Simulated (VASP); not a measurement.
Here is a VASP 6.6.1 calculation.

INCAR

```
PREC = Accurate
ENCUT = 520
EDIFF = 1E-6
ISMEAR = 0
SIGMA = 0.01
LREAL = False
LASPH = True
NELM = 120
ALGO = Normal
ISIF = 2
LWAVE = False
LCHARG = False
GGA = PE
NBANDS = 78
NELECT = 122.0
GGA_COMPAT = False
```

The input KPOINTS:

```
Automatic mesh
0
Gamma
  1 1 1
  0.25 0.25 0.25
```

Contents of POSCAR:

```
Si7AsO15
1.0
    0.0000000000      5.0813926900      7.0944098900
    5.0813926900      0.0000000000      7.0944098900
    5.0813926900      5.0813926900      0.0000000000
Si As O
7 1 15
Direct
    0.2605150930      0.2416046901      0.4959922017
    0.7473119417      0.7549891682      0.9901910459
    0.1215311559      0.6256640791      0.1242543681
    0.6163308891      0.1424077384      0.6286165376
    0.3911175439      0.8576282291      0.3759689184
    0.8809904022      0.3706060020      0.8604144804
    0.0007906283      0.0128662747      0.2547827035
    0.5129791195      0.4488905363      0.7428544770
    0.0286706139      0.3201249846      0.6333576902
    0.5181226414      0.8405966046      0.1373238450
    1.0542327000      0.8194143242      0.1961998076
    0.3905212732      0.2204312696      0.6312430371
    0.9154802699      0.6608925382      1.1206571751
    0.1607340395      0.9319063802      0.3901733203
    0.6737118111      0.3866588043      0.8848945248
    0.0000883286      0.1845486841      0.0469663929
    0.5285181006      0.6205055741      0.5163417445
    0.3827122735      0.0133429117      0.4539122898
    0.8139148744      0.5892325087      0.8739079091
    0.2658743670      0.6119206376      0.8837185976
    0.7643259440      0.1344563109      0.4035141782
    0.2554598333      0.4059653055      0.2786015681
    0.7309488052      0.9564133581      0.8107700059
```

Potentials or basis: VASP PAW PBE potentials, release 64 (Si, As, O).

Command:

```console
$ cat potpaw_PBE.64/Si/POTCAR potpaw_PBE.64/As/POTCAR potpaw_PBE.64/O/POTCAR > POTCAR
$ mpirun -np 1 vasp_std > vasp.out
```

What does it give for the largest force?

0.325 eV/Å.

Forces on the atoms (eV/Å):
```
Si   0.000  0.007  0.011
Si  -0.006 -0.028  0.016
Si   0.015 -0.003  0.024
Si   0.048  0.009  0.053
Si  -0.017  0.003  0.002
Si   0.006  0.010  0.008
Si   0.019 -0.017 -0.020
As  -0.228  0.015 -0.231
O    0.005 -0.015  0.007
O    0.007 -0.010 -0.003
O   -0.003 -0.001  0.006
O   -0.002 -0.032 -0.027
O   -0.009  0.014  0.006
O   -0.003  0.013  0.002
O    0.049  0.180  0.097
O   -0.006 -0.001 -0.004
O   -0.016 -0.128  0.165
O    0.006  0.016  0.004
O    0.009  0.003 -0.005
O    0.182 -0.078 -0.078
O   -0.044 -0.004  0.012
O    0.005  0.005 -0.006
O   -0.020  0.041 -0.039
```

Caveat: the cell carries a net charge on a neutralising background, which shifts energy and pressure.

The PBE single point behind this (23 atoms in its input) took 5.5 min (wall time) on one MPI rank of Intel Xeon 8481C. The host was shared with other jobs.
